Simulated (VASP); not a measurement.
# CeH2 (P1) in VASP: single point with r2SCAN

Aim: the single point of CeH2 with r2SCAN.

All numbers are computed with VASP 6.6.1; they aren't measurements. Logs are shortened: lines on timing, memory, paths and dates and some standing lists are left out, and cuts for length are marked.

## 1. The cell of the first run

The typed cell holds 3 atoms: a = 3.882 Å, b = 3.906 Å, c = 3.883 Å, α = 60.22°, β = 60.49°, γ = 60.09°.

## 2. Single point, r2SCAN

POSCAR reads:

```
CeH2
1.0
   -0.0076410000      2.7326810000      2.7573610000
    2.7589710000     -0.0146290000      2.7643490000
    2.7551350000      2.7358330000     -0.0107930000
H Ce
2 1
Direct
    0.9695640000      0.0171350000      0.0047620000
    0.2501780000      0.2642080000      0.2504450000
    0.7638460000      0.7463880000      0.7394130000
```

INCAR.step1 reads:

```
  ALGO = Normal
  EDIFF = 1E-4
  ENCUT = 520
  GGA = PE
  ISMEAR = -1
  LASPH = T
  LCHARG = F
  LREAL = F
  LWAVE = T
  NBANDS = 14
  NELM = 80
  PREC = Accurate
  SIGMA = 0.1
```

INCAR.step2 reads:

```
  ALGO = Normal
  EDIFF = 1E-7
  ENCUT = 520
  ISIF = 2
  ISMEAR = -1
  ISTART = 1
  LASPH = T
  LCHARG = T
  LELF = T
  LMIXTAU = T
  LREAL = F
  LVHAR = T
  LWAVE = F
  METAGGA = R2SCAN
  NBANDS = 14
  NELM = 80
  PREC = Accurate
  SIGMA = 0.1
```

KPOINTS reads:

```
Automatic mesh
0
Gamma
  6 6 6
  0.5 0 0
```

Potentials or basis: VASP PAW PBE potentials, release 64 (H, Ce).

Command:

```sh
cat potpaw_PBE.64/H/POTCAR potpaw_PBE.64/Ce/POTCAR > POTCAR
cp INCAR.step1 INCAR
mpirun -np 1 vasp_std > vasp.out
cp INCAR.step2 INCAR
mpirun -np 1 vasp_std > vasp.out
```

OUTCAR:

```text
EDIFF = 1E-7
   ENCUT = 520
   ISIF = 2
   ISMEAR = -1
   ISTART = 1
   LASPH = T
   LREAL = F
   METAGGA = R2SCAN
   NELM = 80
   PREC = Accurate

 ion  position               nearest neighbor table
   1  0.970  0.017  0.005-
   2  0.250  0.264  0.250-
   3  0.764  0.746  0.739-

  LATTYP: Found a triclinic cell.
 ALAT       =     3.8989617883
 B/A-ratio  =     1.4162129660
 C/A-ratio  =     0.9956734339
 COS(alpha) =     0.0039208092
 COS(beta)  =     0.4961236849
 COS(gamma) =     0.7110382190

  Lattice vectors:

 A1 = (  -2.7666120000,   2.7473100000,  -0.0069880000)
 A2 = (  -5.5217470000,   0.0114770000,   0.0038050000)
 A3 = (  -0.0076410000,   2.7326810000,   2.7573610000)

Analysis of symmetry for initial positions (statically):
=====================================================================
 Subroutine PRICEL returns:
 Original cell was already a primitive cell.

 Routine SETGRP: Setting up the symmetry group for a
 triclinic supercell.

 Subroutine GETGRP returns: Found  1 space group operations
 (whereof  1 operations were pure point group operations)
 out of a pool of  2 trial point group operations.

The static configuration has the point symmetry C_1 .

Analysis of symmetry for dynamics (positions and initial velocities):
=====================================================================
 Subroutine PRICEL returns:
 Original cell was already a primitive cell.

 Routine SETGRP: Setting up the symmetry group for a
 triclinic supercell.

 Subroutine GETGRP returns: Found  1 space group operations
 (whereof  1 operations were pure point group operations)
 out of a pool of  2 trial point group operations.

The dynamic configuration has the point symmetry C_1 .

 Subroutine INISYM returns: Found  1 space group operations
 (whereof  1 operations are pure point group operations),
 and found     1 'primitive' translations

----------------------------------------------------------------------------------------

                                     Primitive cell

  volume of cell :      41.8756

  direct lattice vectors                    reciprocal lattice vectors
    -0.007641000  2.732681000  2.757361000    -0.180597723  0.182586779  0.181212627
     2.758971000 -0.014629000  2.764349000     0.180849271 -0.181413950  0.180291346
     2.755135000  2.735833000 -0.010793000     0.181356688  0.182172915 -0.180039798

  length of vectors
     3.882092672  3.905606276  3.882739698     0.314311129  0.313245031  0.313833631

  position of ions in fractional coordinates (direct lattice)
     0.969564000  0.017135000  0.004762000
     0.250178000  0.264208000  0.250445000
     0.763846000  0.746388000  0.739413000

  ion indices of the primitive-cell ions
   primitive index   ion index
                 1           1
                 2           2
                 3           3

----------------------------------------------------------------------------------------

 KPOINTS: Automatic mesh

Automatic generation of k-mesh.
 Grid dimensions read from file:
 generate k-points for:    6    6    6

 Generating k-lattice:

  Cartesian coordinates                     Fractional coordinates (reciprocal lattice)
    -0.030099621  0.030431130  0.030202104     0.166666667  0.000000000  0.000000000
     0.030141545 -0.030235658  0.030048558     0.000000000  0.166666667  0.000000000
     0.030226115  0.030362152 -0.030006633     0.000000000  0.000000000  0.166666667

  Length of vectors
     0.052385188  0.052207505  0.052305605

  Shift w.r.t. Gamma in fractional coordinates (k-lattice)
     0.500000000  0.000000000  0.000000000

 Subroutine IBZKPT returns following result:
 ===========================================

 Found    108 irreducible k-points:

 Following reciprocal coordinates:
            Coordinates               Weight
  0.083333 -0.000000  0.000000      2.000000
  0.250000  0.000000  0.000000      2.000000
  0.416667 -0.000000  0.000000      2.000000
  0.083333  0.166667 -0.000000      2.000000
  0.250000  0.166667  0.000000      2.000000
  0.416667  0.166667  0.000000      2.000000
[... 16 lines left out ...]
 -0.250000  0.000000  0.166667      2.000000
 -0.083333  0.000000  0.166667      2.000000
 [... further k-points ...]
   k-points           NKPTS =    108   k-points in BZ     NKDIM =    108   number of bands    NBANDS=     14
   number of dos      NEDOS =    301   number of ions     NIONS =      3
   total plane-waves  NPLWV =  27000
   dimension x,y,z NGX =    30 NGY =   30 NGZ =   30
   dimension x,y,z NGXF=    60 NGYF=   60 NGZF=   60
   ions per type =               2   1
   NGX,Y,Z   is equivalent  to a cutoff of  12.85, 12.77, 12.84 a.u.
   NGXF,Y,Z  is equivalent  to a cutoff of  25.69, 25.54, 25.69 a.u.
 SYSTEM =  unknown system
   PREC   = accura    normal or accurate (medium, high low for compatibility)
   ISTART =      1    job   : 0-new  1-cont  2-samecut
   ICHARG =      0    charge: 1-file 2-atom 10-const
   ISPIN  =      1    spin polarized calculation?
   LNONCOLLINEAR =      F non collinear calculations
   LSORBIT =      F    spin-orbit coupling
   LASPH  =      T    aspherical Exc in radial PAW
   ENCUT  =  520.0 eV  38.22 Ry    6.18 a.u.   7.22  7.26  7.22*2*pi/ulx,y,z
   NELM   =     80;   NELMIN=  2; NELMDL=  0     # of ELM steps
   EDIFF  = 0.1E-06   stopping-criterion for ELM
   LREAL  =      F    real-space projection
   EDIFFG = 0.1E-05   stopping-criterion for IOM
   NSW    =      0    number of steps for IOM
   IBRION =     -1    ionic relax: 0-MD 1-quasi-New 2-CG
   NFREE  =      0    steps in history (QN), initial steepest desc. (CG)
   ISIF   =      2    stress and relaxation
   ISYM   =      2    0-nonsym 1-usesym 2-fastsym
   POTIM  = 0.5000    time-step for ionic-motion
   TEBEG  =    0.0;   TEEND  =   0.0 temperature during run
   PSTRESS=    0.0 pullay stress
   NELECT =      14.0000    total number of electrons
   NUPDOWN=      -1.0000    fix difference up-down
   EMIN   =  10.00;   EMAX   =-10.00  energy-range for DOS
   EFERMI =   0.00;   METHOD = LEGACY
   ISMEAR =    -1;   SIGMA  =   0.10  broadening in eV -4-tet -1-fermi 0-gaus
   EFERMI_NEDOS =   21; number of points for ismear=-14 and -15
   IALGO  =     38    algorithm
   IMIX   =      4    mixing-type and parameters
     AMIX     =   0.40;   BMIX     =  1.00
     AMIX_MAG =   1.60;   BMIX_MAG =  1.00
  volume/ion in A,a.u.               =      13.96        94.20
  Fermi-wavevector in a.u.,A,eV,Ry     =   1.136224  2.147151 17.565177  1.291004
  Thomas-Fermi vector in A             =   2.272929
   LORBIT       =      0    0 simple, 1 ext, 2 COOP (PROOUT), +10 PAW based schemes
   METAGGA = R2SCAN    functional components
   LHFCALC =     F    Hartree Fock is set to
   AEXX    =    0.0000 exact exchange contribution
   IVDW    =     0    specifies the selected vdW correction
   LEPSILON=     F    determine dielectric tensor
   LRPA    =     F    only Hartree local field effects (RPA)
 non-spin polarized calculation
  energy-cutoff  :      520.00
  volume of cell :       41.88
 maximum number of plane-waves:      1140
 NGX is ok and might be reduce to    30

 number of electron      14.0000000 magnetization

 Free energy of the ion-electron system (eV)
  ---------------------------------------------------
  ext. energy  EPLUGINS =         0.00000000
  ---------------------------------------------------
  free energy    TOTEN  =       -38.88698103 eV

  energy without entropy =      -38.72504950  energy(sigma->0) =      -38.80601527

 E-fermi :   6.1902     XC(G=0): -10.5336

 val. band max:        6.1444218225   @ k =   0.4167  -0.1667   0.3333
 cond. band min:       6.1927935329   @ k =   0.0833   0.1667   0.1667
 fundamental gap:      0.0483717105
 Fermi energy:         6.1902087941

 k-point     1 :       0.0833   -0.0000    0.0000
  band No.  band energies     occupation
      1     -30.1367      2.00000
      2     -12.1013      2.00000
      3     -12.0407      2.00000
      4     -12.0283      2.00000
      5      -1.2434      2.00000
      6       4.4084      2.00000
      7       6.3187      0.43350
      8       6.3641      0.29902
      9       6.3818      0.25657
     10       6.8290      0.00336
     11       6.8569      0.00254
     12       6.9272      0.00126
     13       6.9758      0.00077
     14       7.3505      0.00002

 k-point     2 :       0.2500    0.0000    0.0000
  band No.  band energies     occupation
      1     -30.0922      2.00000
      2     -12.5218      2.00000
      3     -12.0868      2.00000
      4     -12.0758      2.00000
      5      -0.3428      2.00000
      6       3.4655      2.00000
      7       6.0343      1.65249
      8       6.4183      0.18545
      9       6.4367      0.15677
     10       6.6660      0.01702
     11       6.6920      0.01315
     12       6.7770      0.00564
     13       6.9314      0.00121
     14       7.5539      0.00000

 k-point     3 :       0.4167   -0.0000    0.0000
  band No.  band energies     occupation
      1     -30.0472      2.00000
      2     -12.9048      2.00000
      3     -12.1330      2.00000
      4     -12.1212      2.00000
      5       0.5447      2.00000
      6       2.7393      2.00000
      7       5.9822      1.77792
      8       6.5304      0.06449
      9       6.5487      0.05400
     10       6.6505      0.01985
     11       6.6714      0.01613
     12       6.7160      0.01036
     13       6.9357      0.00116
     14       7.0811      0.00027
[... 324 lines left out ...]
 k-point    23 :      -0.2500    0.0000    0.1667
  band No.  band energies     occupation
      1     -30.0599      2.00000
      2     -12.6599      2.00000
      3     -12.2803      2.00000
      4     -12.1030      2.00000
      5       0.3482      2.00000
      6       2.8320      2.00000
      7       5.7199      1.98203
      8       6.4714      0.11339
      9       6.5357      0.06124
     10       6.6177      0.02745
     11       6.6378      0.02251
     12       6.7353      0.00855
     13       6.8342      0.00319
     14       6.9947      0.00064

 k-point    24 :      -0.0833    0.0000    0.1667
  band No.  band energies     occupation
      1     -30.1048      2.00000
      2     -12.3841      2.00000
      3     -12.1155      2.00000
      4     -12.0537      2.00000
      5      -0.5516      2.00000
      6       3.6474      2.00000
      7       6.0735      1.52510
      8       6.3958      0.22697
      9       6.4433      0.14740
     10       6.6877      0.01372
     11       6.7161      0.01035
     12       6.8202      0.00367
     13       6.9077      0.00153
     14       7.3461      0.00002

 [... further k-points ...]
[... 5 lines left out ...]
  --------------------------------------------------------------------------------------
  -------------------------------------------------------------------------------------
  Total       -1.8776231     -1.8958833     -1.9354245      0.0448609      0.0108641      0.0362914
  in kB      -71.8386058    -72.5372477    -74.0501076      1.7163954      0.4156639      1.3885231
  external PRESSURE =     -72.8086537 kB  Pullay stress =       0.0000000 kB

 VOLUME and BASIS-vectors are now :
 -----------------------------------------------------------------------------
  energy-cutoff  :      520.00
  volume of cell :       41.88
      direct lattice vectors                 reciprocal lattice vectors
    -0.007641000  2.732681000  2.757361000    -0.180597723  0.182586779  0.181212627
     2.758971000 -0.014629000  2.764349000     0.180849271 -0.181413950  0.180291346
     2.755135000  2.735833000 -0.010793000     0.181356688  0.182172915 -0.180039798

 POSITION                                       TOTAL-FORCE (eV/Angst)
 -----------------------------------------------------------------------------------
      0.05299      2.66229      2.72075        -0.188517      0.179149      0.151145
      1.41704      1.36497      1.41749         0.005393     -0.038878     -0.043563
      4.09061      4.09934      4.16150         0.183124     -0.140271     -0.107582
 -----------------------------------------------------------------------------------
    total drift:                                0.000384     -0.000112      0.000433

  FREE ENERGIE OF THE ION-ELECTRON SYSTEM (eV)
  ---------------------------------------------------
  free  energy   TOTEN  =       -38.8869810277 eV

  energy  without entropy=      -38.7250495044  energy(sigma->0) =      -38.80601527
```

Run time: 3.9 min. Hardware: 1 thread of Intel Xeon Platinum 8488C (Sapphire Rapids), shared host; peak memory 0.23 GiB.

What came out:

```yaml
Free_energy: -38.8870 eV
Pressure: -7.3 GPa
Largest_force: 0.301 eV/Å
Band_gap_on_the_k_mesh: 0.05 eV
```

Forces in eV/Å, atoms in the order of the input:
```
H   -0.189  0.179  0.151
H    0.005 -0.039 -0.044
Ce   0.183 -0.140 -0.108
```

Stress tensor (GPa, compression positive):
```
-7.18  0.17  0.14
 0.17 -7.25  0.04
 0.14  0.04 -7.41
```

Caveat: the cell stands under tension; the PAW data sets were made with another functional, which shifts forces and pressure a little; spin-orbit coupling is left out, which moves the levels of the heavy elements; a shifted mesh leaves out Γ, where band edges can lie; semilocal functionals describe open f shells poorly, which spoils levels, moments and volumes. A k mesh can miss the band edges.
